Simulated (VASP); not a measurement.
## NaSi16C16 (a cell with a defect): single point with PBE

The system is NaSi16C16 (a cell with a defect).

```
Si C Na
1.0
     6.18792    0.00000    0.00000
    -3.09396    5.35890    0.00000
     0.00000    0.00000   10.12878
Si C Na
16 16 1
Cartesian
  1.6631 0.8267 9.5804
  -0.0084 1.7900 4.4213
  0.0048 -0.0618 6.9068
  -0.0093 0.0028 1.9094
  0.0183 3.6922 9.5765
  -1.5605 4.4667 4.4177
  -1.5789 2.6935 6.9063
  -1.5541 2.6813 1.9092
  4.5452 0.8174 9.5762
  3.0850 1.7959 4.4178
  3.0974 -0.0056 6.8954
  3.0835 0.0036 2.0164
  3.1086 3.5641 9.4935
  1.5418 4.4674 4.4179
  1.5997 2.7010 6.9066
  1.5379 2.6821 1.9095
  1.6083 0.8553 7.5821
  -0.0159 1.7933 2.5293
  -0.0022 -0.0022 5.0494
  0.0048 -0.0037 0.0063
  0.0190 3.6250 7.5796
  -1.5749 4.4666 2.5379
  -1.5494 2.6804 5.0476
  -1.5385 2.6740 0.0082
  4.6019 0.8439 7.5803
  3.0778 1.8075 2.5375
  3.0920 0.0006 5.0291
  3.0970 -0.0020 0.1441
  3.1133 3.5584 7.5939
  1.5397 4.4680 2.5370
  1.5467 2.6812 5.0494
  1.5534 2.6767 0.0071
  0.0116 1.7779 8.5376
```

```json
{
  "Program": "VASP 6.6.1",
  "Task": "single point",
  "Functional": "PBE",
  "Potentials or basis": "VASP PAW PBE potentials, release 64 (Si, C, Na_pv)",
  "Cutoff": "520 eV",
  "k mesh": "1 × 1 × 1, shifted",
  "Occupations": "fermi-dirac, width 0.01 eV",
  "Spin": "no spin polarisation",
  "Dipole correction": "no",
  "Charge": "1",
  "Further INCAR settings": "LREAL = Auto; ALGO = Normal; EDIFF = 1e-07; NBANDS = 90; NELECT = 134.0"
}
```

```
Largest force : 0.215 eV/Å
```

Forces on the atoms (eV/Å):
```
Si  -0.036  0.002 -0.041
Si   0.116 -0.068 -0.004
Si   0.096 -0.025  0.000
Si  -0.089  0.063 -0.006
Si  -0.190  0.062  0.043
Si   0.105 -0.046  0.000
Si   0.047 -0.014 -0.032
Si  -0.089  0.064 -0.014
Si  -0.148  0.113  0.054
Si   0.107 -0.059 -0.008
Si   0.079 -0.043 -0.005
Si  -0.095  0.073 -0.021
Si  -0.073  0.042 -0.004
Si   0.121 -0.060 -0.012
Si   0.082 -0.047 -0.003
Si  -0.091  0.073  0.001
C   -0.007 -0.001 -0.025
C    0.166 -0.100  0.004
C   -0.088  0.049 -0.003
C    0.057 -0.060  0.049
C   -0.149  0.076 -0.011
C    0.171 -0.087 -0.011
C   -0.087  0.029  0.036
C    0.070 -0.037 -0.043
C   -0.118  0.124 -0.014
C    0.155 -0.121  0.002
C   -0.113  0.050  0.009
C    0.111 -0.079 -0.003
C   -0.166  0.087  0.004
C    0.182 -0.112  0.019
C   -0.089  0.033 -0.007
C    0.059 -0.022  0.034
Na  -0.094  0.041  0.010
```

Levels at points of the mesh, in eV from the Fermi level:
| k point | band 63 | band 64 | band 65 | band 66 | band 67 | band 68 | band 69 | band 70 | band 71 | band 72 |
| --- | --- | --- | --- | --- | --- | --- | --- | --- | --- | --- |
| (0.25, 0.25, 0.25) | -1.14 | -0.88 | -0.84 | -0.66 | -0.32 | 3.81 | 3.91 | 4.15 | 4.31 | 4.40 |

Run time: 7.6 min on 1 thread of Intel(R) Xeon(R) Platinum 8488C (Sapphire Rapids) (shared host), peak memory 0.47 GiB.

Caveat: the k points lie up to 0.59 Å⁻¹ apart; the cell carries a net charge on a neutralising background, which shifts energy and pressure; the cell is charged against a uniform background, so pressure and absolute levels hang on convention.
